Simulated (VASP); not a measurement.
A run of VASP 6.6.1:

File INCAR:

```
SYSTEM = AlAs
PREC = Accurate ; ENCUT = 500
EDIFF = 1E-6 ; ISMEAR = 0
SIGMA = 0.02 ; LREAL = .False.
LASPH = .True. ; NELM = 120
ALGO = Normal ; ISIF = 2
LWAVE = .False. ; LCHARG = .False.
GGA = PE ; NBANDS = 11
GGA_COMPAT = .False.
```

Contents of KPOINTS:

```
regular mesh
0
Gamma
  8 8 8
  0 0 0
```

POSCAR

```
AlAs
1.0
    0.0000000000      2.8636840532      2.8636840532
    2.8636840532      0.0000000000      2.8636840532
    2.8636840532      2.8636840532      0.0000000000
Al As
1 1
Direct
    0.0000000000      0.0000000000      0.0000000000
    0.7500000000      0.7500000000      0.7500000000
```

Potentials or basis: VASP PAW PBE potentials, release 64 (Al, As).

Launch:

```console
$ cat potpaw_PBE.64/Al/POTCAR potpaw_PBE.64/As/POTCAR > POTCAR
$ mpirun -np 1 vasp_std > vasp.out
```

Hardware: 1 thread of AMD EPYC 7R43 64-Core Processor (Zen 3) (shared host).

How long does it take, and how much memory?

It took 15 s on 1 thread of AMD EPYC 7R43 64-Core Processor (Zen 3), with other jobs on the host, peak memory 0.13 GiB. Counts: scf iterations 12, k points 29.
